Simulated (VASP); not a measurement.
# Al2Cu (P-1) in VASP: notebook

Al2Cu is run at these levels: PBEsol; tasks: single point.

Program: VASP 6.6.1. These are calculated values, not measurements. Logs are shortened: lines on timing, memory, paths and dates and some standing lists are left out, and cuts for length are marked.

**1. The cell of the first run**

The typed cell holds 9 atoms: a = 4.049 Å, b = 4.049 Å, c = 10.434 Å, α = 98.93°, β = 71.91°, γ = 120.00°.

**2. Single point, PBEsol (the part above a cut slid along it)**

INCAR reads:

```
  ALGO = Fast
  EDIFF = 1E-6
  ENCUT = 520
  GGA = PS
  ISIF = 2
  ISMEAR = 0
  KPAR = 4
  LASPH = T
  LCHARG = F
  LREAL = F
  LWAVE = F
  NBANDS = 36
  NELM = 100
  PREC = Accurate
  SIGMA = 0.15
```

KPOINTS reads:

```
k-points
0
Gamma
  13 13 5
```

POSCAR reads:

```
Al2Cu
1.0
   -2.0246315446      2.0246315446     -2.8630136682
   -2.0246315446     -2.0246315446      2.8630136682
   -1.6197052357      9.7182314139      3.4356164018
Al Cu
6 3
Direct
   -0.7333200000      0.0000000000      0.9166500000
    0.1333466667      0.6666666667      0.2499833333
    0.2000133333      0.3333333333      0.5833166667
   -0.2666533333      0.6666666667      0.7499833333
    0.6000133333      0.3333333333      0.0833166667
   -0.3333200000      0.0000000000      0.4166500000
    0.0000133333      0.3333333333      0.8333166667
   -0.1333200000      0.0000000000      0.1666500000
   -0.0666533333      0.6666666667      0.4999833333
```

Potentials or basis: VASP PAW PBE potentials, release 64 (Al, Cu).

The run is started by

```console
$ cat potpaw_PBE.64/Al/POTCAR potpaw_PBE.64/Cu/POTCAR > POTCAR
$ mpirun -np 4 vasp_std > vasp.out
```

OUTCAR:

```text
EDIFF = 1E-6
   ENCUT = 520
   GGA = PS
   ISIF = 2
   ISMEAR = 0
   LASPH = T
   LREAL = F
   NELM = 100
   PREC = Accurate

 ion  position               nearest neighbor table
   1  0.267  0.000  0.917-   5 2.36   7 2.48   7 2.48   7 2.48   8 2.61   4 2.86   4 2.86   4 2.86
                             5 2.98
   2  0.133  0.667  0.250-   8 2.48   8 2.48   9 2.48   8 2.48   5 2.86   6 2.86   5 2.86   5 2.86
                             6 2.86   6 2.86
   3  0.200  0.333  0.583-   7 2.48   9 2.48   9 2.48   9 2.48   4 2.86   6 2.86   4 2.86   4 2.86
                             6 2.86   6 2.86
   4  0.733  0.667  0.750-   9 2.48   7 2.48   7 2.48   7 2.48   3 2.86   1 2.86   3 2.86   3 2.86
                             1 2.86   1 2.86
   5  0.600  0.333  0.083-   1 2.36   8 2.48   8 2.48   8 2.48   7 2.61   2 2.86   2 2.86   2 2.86
                             1 2.98
   6  0.667  0.000  0.417-   9 2.48   9 2.48   8 2.48   9 2.48   2 2.86   3 2.86   2 2.86   3 2.86
                             2 2.86   3 2.86
   7  0.000  0.333  0.833-   1 2.48   1 2.48   3 2.48   4 2.48   1 2.48   4 2.48   4 2.48   5 2.61

   8  0.867  0.000  0.167-   5 2.48   2 2.48   5 2.48   2 2.48   6 2.48   5 2.48   2 2.48   1 2.61

   9  0.933  0.667  0.500-   6 2.48   6 2.48   4 2.48   2 2.48   3 2.48   6 2.48   3 2.48   3 2.48

  LATTYP: Found a triclinic cell.
 ALAT       =     4.0492630892
 B/A-ratio  =     0.9999567424
 C/A-ratio  =     2.9051463682
 COS(alpha) =     0.0343874259
 COS(beta)  =     0.4819034302
 COS(gamma) =     0.5000216297

  Lattice vectors:

 A1 = (  -4.0492630892,   0.0000000000,   0.0000000000)
 A2 = (  -2.0246315446,  -2.0246315446,   2.8630136682)
 A3 = (  -5.6689683249,   9.7182314139,   3.4356164018)

Analysis of symmetry for initial positions (statically):
=====================================================================
 Subroutine PRICEL returns:
 Original cell was already a primitive cell.

 Routine SETGRP: Setting up the symmetry group for a
 triclinic supercell.

 Subroutine GETGRP returns: Found  2 space group operations
 (whereof  1 operations were pure point group operations)
 out of a pool of  2 trial point group operations.

The static configuration has the point symmetry C_1 .
 The point group associated with its full space group is S_2 .

Analysis of symmetry for dynamics (positions and initial velocities):
=====================================================================
 Subroutine PRICEL returns:
 Original cell was already a primitive cell.

 Routine SETGRP: Setting up the symmetry group for a
 triclinic supercell.

 Subroutine GETGRP returns: Found  2 space group operations
 (whereof  1 operations were pure point group operations)
 out of a pool of  2 trial point group operations.

The dynamic configuration has the point symmetry C_1 .
 The point group associated with its full space group is S_2 .

 Subroutine INISYM returns: Found  2 space group operations
 (whereof  1 operations are pure point group operations),
 and found     1 'primitive' translations

----------------------------------------------------------------------------------------

                                     Primitive cell

  volume of cell :     140.8305

  direct lattice vectors                    reciprocal lattice vectors
    -2.024631545  2.024631545 -2.863013668    -0.246958515  0.016463901 -0.162998407
    -2.024631545 -2.024631545  2.863013668    -0.246958515 -0.082319505  0.116427433
    -1.619705236  9.718231414  3.435616402     0.000000000  0.082319505  0.058213717

  length of vectors
     4.049087928  4.049087928 10.434123199     0.296357974  0.285167243  0.100823300

  position of ions in fractional coordinates (direct lattice)
     0.266680000  1.000000000  0.916650000
     0.133346667  0.666666667  0.249983333
     0.200013333  0.333333333  0.583316667
     0.733346667  0.666666667  0.749983333
     0.600013333  0.333333333  0.083316667
     0.666680000  1.000000000  0.416650000
     0.000013333  0.333333333  0.833316667
     0.866680000  1.000000000  0.166650000
     0.933346667  0.666666667  0.499983333

  ion indices of the primitive-cell ions
   primitive index   ion index
                 1           1
                 2           2
                 3           3
                 4           4
                 5           5
                 6           6
                 7           7
                 8           8
                 9           9

----------------------------------------------------------------------------------------

 KPOINTS: k-points

Automatic generation of k-mesh.
 Grid dimensions read from file:
 generate k-points for:   13   13    5

 Generating k-lattice:

  Cartesian coordinates                     Fractional coordinates (reciprocal lattice)
    -0.018996809  0.001266454 -0.012538339     0.076923077  0.000000000  0.000000000
    -0.018996809 -0.006332270  0.008955956     0.000000000  0.076923077 -0.000000000
     0.000000000  0.016463901  0.011642743     0.000000000 -0.000000000  0.200000000

  Length of vectors
     0.022796767  0.021935942  0.020164660

  Shift w.r.t. Gamma in fractional coordinates (k-lattice)
     0.000000000  0.000000000  0.000000000

 Subroutine IBZKPT returns following result:
 ===========================================

 Found    423 irreducible k-points:

 Following reciprocal coordinates:
            Coordinates               Weight
  0.000000  0.000000  0.000000      1.000000
  0.076923 -0.000000  0.000000      2.000000
  0.153846  0.000000  0.000000      2.000000
  0.230769 -0.000000  0.000000      2.000000
  0.307692  0.000000  0.000000      2.000000
  0.384615 -0.000000  0.000000      2.000000
[... 16 lines left out ...]
  0.153846  0.153846  0.000000      2.000000
  0.230769  0.153846  0.000000      2.000000
 [... further k-points ...]
   k-points           NKPTS =    423   k-points in BZ     NKDIM =    423   number of bands    NBANDS=     36
   number of dos      NEDOS =    301   number of ions     NIONS =      9
   total plane-waves  NPLWV =  72000
   dimension x,y,z NGX =    30 NGY =   30 NGZ =   80
   dimension x,y,z NGXF=    60 NGYF=   60 NGZF=  160
   ions per type =               6   3
   NGX,Y,Z   is equivalent  to a cutoff of  12.32, 12.32, 12.75 a.u.
   NGXF,Y,Z  is equivalent  to a cutoff of  24.63, 24.63, 25.49 a.u.
 SYSTEM =  unknown system
   PREC   = accura    normal or accurate (medium, high low for compatibility)
   ISTART =      0    job   : 0-new  1-cont  2-samecut
   ICHARG =      2    charge: 1-file 2-atom 10-const
   ISPIN  =      1    spin polarized calculation?
   LNONCOLLINEAR =      F non collinear calculations
   LSORBIT =      F    spin-orbit coupling
   LASPH  =      T    aspherical Exc in radial PAW
   ENCUT  =  520.0 eV  38.22 Ry    6.18 a.u.   7.53  7.53 19.40*2*pi/ulx,y,z
   NELM   =    100;   NELMIN=  2; NELMDL= -5     # of ELM steps
   EDIFF  = 0.1E-05   stopping-criterion for ELM
   LREAL  =      F    real-space projection
   EDIFFG = 0.1E-04   stopping-criterion for IOM
   NSW    =      0    number of steps for IOM
   IBRION =     -1    ionic relax: 0-MD 1-quasi-New 2-CG
   NFREE  =      0    steps in history (QN), initial steepest desc. (CG)
   ISIF   =      2    stress and relaxation
   ISYM   =      2    0-nonsym 1-usesym 2-fastsym
   POTIM  = 0.5000    time-step for ionic-motion
   TEBEG  =    0.0;   TEEND  =   0.0 temperature during run
   PSTRESS=    0.0 pullay stress
   NELECT =      51.0000    total number of electrons
   NUPDOWN=      -1.0000    fix difference up-down
   EMIN   =  10.00;   EMAX   =-10.00  energy-range for DOS
   EFERMI =   0.00;   METHOD = LEGACY
   ISMEAR =     0;   SIGMA  =   0.15  broadening in eV -4-tet -1-fermi 0-gaus
   EFERMI_NEDOS =   21; number of points for ismear=-14 and -15
   IALGO  =     68    algorithm
   IMIX   =      4    mixing-type and parameters
     AMIX     =   0.40;   BMIX     =  1.00
     AMIX_MAG =   1.60;   BMIX_MAG =  1.00
  volume/ion in A,a.u.               =      15.65       105.60
  Fermi-wavevector in a.u.,A,eV,Ry     =   1.166897  2.205116 18.526366  1.361650
  Thomas-Fermi vector in A             =   2.303405
   LORBIT       =      0    0 simple, 1 ext, 2 COOP (PROOUT), +10 PAW based schemes
   GGA     = PS    functional components
   LHFCALC =     F    Hartree Fock is set to
   AEXX    =    0.0000 exact exchange contribution
   IVDW    =     0    specifies the selected vdW correction
   LEPSILON=     F    determine dielectric tensor
   LRPA    =     F    only Hartree local field effects (RPA)
 non-spin polarized calculation
 RMM-DIIS sequential band-by-band and
 Gauss-broadening in eV      SIGMA  =   0.15
  energy-cutoff  :      520.00
  volume of cell :      140.83
 maximum number of plane-waves:      3829
 NGX is ok and might be reduce to    30

 number of electron      50.9999990 magnetization

 Free energy of the ion-electron system (eV)
  ---------------------------------------------------
  ext. energy  EPLUGINS =         0.00000000
  ---------------------------------------------------
  free energy    TOTEN  =       -38.45167463 eV

  energy without entropy =      -38.42177964  energy(sigma->0) =      -38.43672714

 E-fermi :   7.1001     XC(G=0): -10.6368

 val. band max:        7.0999802982   @ k =  -0.0000   0.3846   0.2000
 cond. band min:       7.1037305829   @ k =   0.0000  -0.0769   0.4000
 fundamental gap:      0.0037502847
 Fermi energy:         7.1001165225

 k-point     1 :       0.0000    0.0000    0.0000
  band No.  band energies     occupation
      1      -3.2149      2.00000
      2      -1.7621      2.00000
      3      -1.7415      2.00000
      4       1.8278      2.00000
      5       1.8412      2.00000
      6       2.4799      2.00000
[... 28 lines left out ...]
     35      10.9600      0.00000
     36      11.5906      0.00000
[... 866 lines left out ...]
      6       2.0173      2.00000
[... 28 lines left out ...]
     35      12.4360      0.00000
     36      12.7809      0.00000

 [... further k-points ...]

------------------------ aborting loop because EDIFF is reached ----------------------------------------

  FORCE on cell =-STRESS in cart. coord.  units (eV):
  Direction    XX          YY          ZZ          XY          YZ          ZX
  --------------------------------------------------------------------------------------
  -------------------------------------------------------------------------------------
  Total        2.2972631      3.0261118     -1.1840090     -3.1444626     -0.8585258     -1.7507697
  in kB       26.1351291     34.4269770    -13.4700407    -35.7734106     -9.7671371    -19.9178720
  external PRESSURE =      15.6973551 kB  Pullay stress =       0.0000000 kB

 VOLUME and BASIS-vectors are now :
 -----------------------------------------------------------------------------
  energy-cutoff  :      520.00
  volume of cell :      140.83
      direct lattice vectors                 reciprocal lattice vectors
    -2.024631545  2.024631545 -2.863013668    -0.246958515  0.016463901 -0.162998407
    -2.024631545 -2.024631545  2.863013668    -0.246958515 -0.082319505  0.116427433
    -1.619705236  9.718231414  3.435616402     0.000000000  0.082319505  0.058213717

 POSITION                                       TOTAL-FORCE (eV/Angst)
 -----------------------------------------------------------------------------------
     -2.02463      9.44815      2.38575         1.596262     -1.268352     -0.218354
     -2.02463      1.34962      2.38575        -0.013460     -0.017063     -0.103891
     -2.02463      5.39888      2.38575         0.025566     -0.017820      0.011638
     -4.04926      7.42351      2.38575         0.013460      0.017063      0.103891
     -2.02463      1.34962     -0.47726        -1.596262      1.268352      0.218354
     -2.02463      5.39888     -0.47726        -0.025566      0.017820     -0.011638
     -2.02463      7.42351      3.81726         0.081575      0.143032      0.274945
     -2.02463      3.37425     -1.90877        -0.081575     -0.143032     -0.274945
     -4.04926      5.39888      0.95424         0.000000      0.000000     -0.000000
 -----------------------------------------------------------------------------------
    total drift:                                0.000000      0.000000      0.000001

  FREE ENERGIE OF THE ION-ELECTRON SYSTEM (eV)
  ---------------------------------------------------
  free  energy   TOTEN  =       -38.4516746341 eV

  energy  without entropy=      -38.4217796408  energy(sigma->0) =      -38.43672714
```

Wall time 9.5 min (4 MPI ranks of Oxide Virtual Turin-like, shared host); peak memory 1.5 GiB.

Results:

| Quantity | Value |
| --- | --- |
| Free energy | -38.4517 eV |
| Pressure | 1.6 GPa |
| Largest force | 2.050 eV/Å |
| Band gap on the k mesh | zero (an odd number of electrons rules out a gap without spin polarisation) |

Forces on the atoms (eV/Å):
```
Al   1.596 -1.268 -0.218
Al  -0.013 -0.017 -0.104
Al   0.026 -0.018  0.012
Al   0.013  0.017  0.104
Al  -1.596  1.268  0.218
Al  -0.026  0.018 -0.012
Cu   0.082  0.143  0.275
Cu  -0.082 -0.143 -0.275
Cu   0.000  0.000  0.000
```

Stress tensor (GPa, compression positive):
```
 2.61 -3.58 -1.99
-3.58  3.44 -0.98
-1.99 -0.98 -1.35
```

Caveat: the cell differs from its parent crystal (the part above a cut slid along it); the PAW data sets were made with another functional, which shifts forces and pressure a little.

**3. Single point, PBEsol (the part above a cut slid along it)**

INCAR reads:

```
SYSTEM = Al2Cu
ALGO = Fast
EDIFF = 1E-6
ENCUT = 520
GGA = PS
ISIF = 2
ISMEAR = 0
KPAR = 4
LASPH = .TRUE.
LCHARG = .FALSE.
LREAL = .FALSE.
LWAVE = .FALSE.
NBANDS = 36
NELM = 80
PREC = Accurate
SIGMA = 0.15
```

KPOINTS reads:

```
k-points
0
G
  13 13 5
  0 0 0
```

POSCAR reads:

```
Al2Cu
1.0
   -2.0246315446      2.0246315446     -2.8630136682
   -2.0246315446     -2.0246315446      2.8630136682
   -0.6073894634      8.7059156416      4.8671232359
Al Cu
6 3
Direct
   -0.2749950000      0.0000000000      0.9166500000
    0.2583383333      0.6666666667      0.2499833333
    0.4916716667      0.3333333333      0.5833166667
    0.1083383333      0.6666666667      0.7499833333
    0.6416716667      0.3333333333      0.0833166667
   -0.1249950000      0.0000000000      0.4166500000
    0.4166716667      0.3333333333      0.8333166667
   -0.0499950000      0.0000000000      0.1666500000
    0.1833383333      0.6666666667      0.4999833333
```

Potentials or basis: VASP PAW PBE potentials, release 64 (Al, Cu).

The run is started by

```console
$ cat potpaw_PBE.64/Al/POTCAR potpaw_PBE.64/Cu/POTCAR > POTCAR
$ mpirun -np 4 vasp_std > vasp.out
```

OUTCAR:

```text
SYSTEM = Al2Cu
   EDIFF = 1E-6
   ENCUT = 520
   GGA = PS
   ISIF = 2
   ISMEAR = 0
   LASPH = .TRUE.
   LREAL = .FALSE.
   NELM = 80
   PREC = Accurate

 ion  position               nearest neighbor table
   1  0.725  0.000  0.917-   5 2.18   7 2.48   7 2.48   7 2.48   8 2.76   4 2.86   4 2.86   4 2.86
                             5 3.11
   2  0.258  0.667  0.250-   8 2.48   9 2.48   8 2.48   8 2.48   6 2.86   5 2.86   5 2.86   5 2.86
                             6 2.86   6 2.86
   3  0.492  0.333  0.583-   9 2.48   7 2.48   9 2.48   9 2.48   6 2.86   4 2.86   4 2.86   4 2.86
                             6 2.86   6 2.86
[... 1169 lines left out ...]
  external PRESSURE =      30.8364442 kB  Pullay stress =       0.0000000 kB

 VOLUME and BASIS-vectors are now :
 -----------------------------------------------------------------------------
  energy-cutoff  :      520.00
  volume of cell :      140.83
      direct lattice vectors                 reciprocal lattice vectors
    -2.024631545  2.024631545 -2.863013668    -0.246958515  0.057623654 -0.133891548
    -2.024631545 -2.024631545  2.863013668    -0.246958515 -0.082319505  0.116427433
    -0.607389463  8.705915642  4.867123236     0.000000000  0.082319505  0.058213717

 POSITION                                       TOTAL-FORCE (eV/Angst)
 -----------------------------------------------------------------------------------
     -2.02463      9.44815      2.38575         1.245346     -0.727017     -3.942804
     -2.02463      1.34962      2.38575         0.087626     -0.126263     -0.021584
     -2.02463      5.39888      2.38575         0.002594      0.009475     -0.031377
     -2.02463      5.39888      5.24876        -0.087626      0.126263      0.021584
     -2.02463      1.34962     -0.47726        -1.245346      0.727017      3.942804
     -2.02463      5.39888     -0.47726        -0.002594     -0.009475      0.031377
     -2.02463      7.42351      3.81726        -0.135202      0.407276      0.084610
     -2.02463      3.37425     -1.90877         0.135202     -0.407276     -0.084610
     -2.02463      3.37425      3.81726        -0.000000      0.000000      0.000000
 -----------------------------------------------------------------------------------
    total drift:                               -0.000000     -0.000000     -0.000000

  FREE ENERGIE OF THE ION-ELECTRON SYSTEM (eV)
  ---------------------------------------------------
  free  energy   TOTEN  =       -37.6610951253 eV

  energy  without entropy=      -37.6275818063  energy(sigma->0) =      -37.64433847
```

OSZICAR:

```text
N       E                     dE             d eps       ncg     rms          rms(c)
DAV:   1     0.325820083826E+03    0.32582E+03   -0.19817E+04 30456   0.155E+03
DAV:   2    -0.184578759960E+02   -0.34428E+03   -0.32855E+03 30508   0.325E+02
DAV:   3    -0.447036671925E+02   -0.26246E+02   -0.24623E+02 37472   0.117E+02
DAV:   4    -0.456979673869E+02   -0.99430E+00   -0.98662E+00 48736   0.228E+01
DAV:   5    -0.457077288121E+02   -0.97614E-02   -0.97581E-02 48140   0.290E+00    0.281E+01
RMM:   6    -0.528764223319E+02   -0.71687E+01   -0.19169E+02 36412   0.158E+02    0.242E+01
RMM:   7    -0.380517892743E+02    0.14825E+02   -0.63148E+01 31372   0.948E+01    0.412E+00
RMM:   8    -0.377039393444E+02    0.34785E+00   -0.47722E+00 33013   0.267E+01    0.187E+00
RMM:   9    -0.376867686398E+02    0.17171E-01   -0.48819E-01 35376   0.553E+00    0.153E+00
RMM:  10    -0.376576026958E+02    0.29166E-01   -0.26732E-01 36350   0.504E+00    0.674E-01
RMM:  11    -0.376642935173E+02   -0.66908E-02   -0.13988E-01 36208   0.341E+00    0.595E-01
RMM:  12    -0.376596378284E+02    0.46557E-02   -0.28523E-02 36393   0.177E+00    0.913E-02
RMM:  13    -0.376609897016E+02   -0.13519E-02   -0.15804E-02 45344   0.618E-01    0.499E-02
RMM:  14    -0.376611419237E+02   -0.15222E-03   -0.12214E-03 47461   0.200E-01    0.928E-02
RMM:  15    -0.376611243899E+02    0.17534E-04   -0.84362E-05 42040   0.715E-02    0.105E-01
RMM:  16    -0.376610900343E+02    0.34356E-04   -0.68742E-05 39120   0.635E-02    0.776E-02
RMM:  17    -0.376610950155E+02   -0.49813E-05   -0.29894E-05 40251   0.422E-02    0.810E-02
RMM:  18    -0.376610951253E+02   -0.10984E-06   -0.83589E-06 32070   0.152E-02
   1 F= -.37661095E+02 E0= -.37644338E+02  d E =-.335133E-01
```

Wall time 20 min (4 MPI ranks of AMD EPYC 9755, shared host); peak memory 1.4 GiB.

Results:

```
Free energy            : -37.6611 eV
Pressure               : 3.1 GPa
Largest force          : 4.198 eV/Å
Band gap on the k mesh : zero (an odd number of electrons rules out a gap without spin polarisation)
```

Forces in eV/Å, atoms in the order of the input:
```
Al   1.245 -0.727 -3.943
Al   0.088 -0.126 -0.022
Al   0.003  0.009 -0.031
Al  -0.088  0.126  0.022
Al  -1.245  0.727  3.943
Al  -0.003 -0.009  0.031
Cu  -0.135  0.407  0.085
Cu   0.135 -0.407 -0.085
Cu   0.000  0.000  0.000
```

Caveat: the cell differs from its parent crystal (the part above a cut slid along it); the stress differs along the axes, from -3 to 10 GPa; the PAW data sets were made with another functional, which shifts forces and pressure a little.
